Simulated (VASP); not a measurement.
Runs of VASP 6.6.1 on SnTe. The structure is that of space group Fm-3m (No. 225), or close to it. The cells are those of the table. 

| cell | gap on the mesh (eV) | pressure (GPa) |
| --- | --- | --- |
| a = 4.550 Å, angles 60.0°, 2 atoms | 0.22 | (a) |
| a = 4.505 Å, angles 60.0°, 2 atoms | 0.13 | 0.0 |
| a = 4.460 Å, angles 60.0°, 2 atoms | 0.04 | 1.5 |
| a = 4.413 Å, angles 60.0°, 2 atoms | 0.06 | (b) |

Alike in all rows: task single point; level r2SCAN; potentials or basis VASP PAW PBE potentials, release 64 (Sn_d, Te); no spin polarisation; k mesh 10 × 10 × 10; cutoff (eV) 550; smearing gaussian 0.01 eV.

Problem. Estimate the missing entries.

Solution. (a) -1.2; (b) 3.1.

Caveats: semilocal functionals underestimate gaps, and a narrow one can read as zero; the PAW data sets were made with another functional, which shifts forces and pressure a little; spin-orbit coupling is left out, which moves the levels of the heavy elements; the cell stands under pressure (at least some runs).

A k mesh can miss the band edges, and the runs leave out spin-orbit coupling on Sn, Te.

Time and hardware: 4 timed runs behind this (r2SCAN single point; inputs of 2 atoms) took 68 s to 5.5 min of wall time each, on one MPI rank of AMD EPYC (Zen 3) or Intel Xeon 8481C. Launch command: `mpirun -np 1 vasp_std > vasp.out`. The hosts were shared, so the times are rough.
